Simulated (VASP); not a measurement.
Crystal: ScPtCl4.

```
Sc Pt Cl
1.0
     4.42369    0.00000    0.00000
     0.00000    4.42369    0.00000
     0.00000    0.00000    6.25604
Sc Pt Cl
1 1 4
Direct
  0.50000 0.50000 0.50000
  0.00000 0.00000 0.00000
  0.50000 0.00000 0.25000
  0.00000 0.50000 0.75000
  0.50000 0.00000 0.75000
  0.00000 0.50000 0.25000
```

Base run:

- Program: VASP 6.6.1
- Functional: PBE
- Potentials or basis: VASP PAW PBE potentials, release 64 (Sc_sv, Pt, Cl)
- Cutoff: 520 eV
- k mesh: 4 × 4 × 4
- Occupations: gaussian, width 0.1 eV
- Spin: no spin polarisation

Its results: pressure 3.0 GPa; largest force 0.424 eV/Å.

Problem. The run is repeated on the same cell with these changes: spin from no spin polarisation to collinear spin; further incar settings from ALGO = Normal; EDIFF = 1e-07; NBANDS = 34 to ALGO = Normal; EDIFF = 1e-06; NBANDS = 38. What comes out?

Solution. Pressure 3.3 GPa; net moment 0.89 μB per cell; site moments Sc -0.03; Pt +0.63; Cl +0.06 μB; largest force 0.458 eV/Å.

Caveats: the cell stands under pressure; an odd number of electrons without spin polarisation forces a metal (at least some runs); a magnetic or distorted state may lie lower (at least some runs).

Run times: of two timed runs behind this (PBE single point; inputs of 6 atoms), the shorter took 97 s of wall time and the longer 4.3 min, on one MPI rank of Intel Xeon 6975P-C (Granite Rapids). Launch command: `mpirun -np 1 vasp_std > vasp.out`. The hosts were shared, so the times are rough.
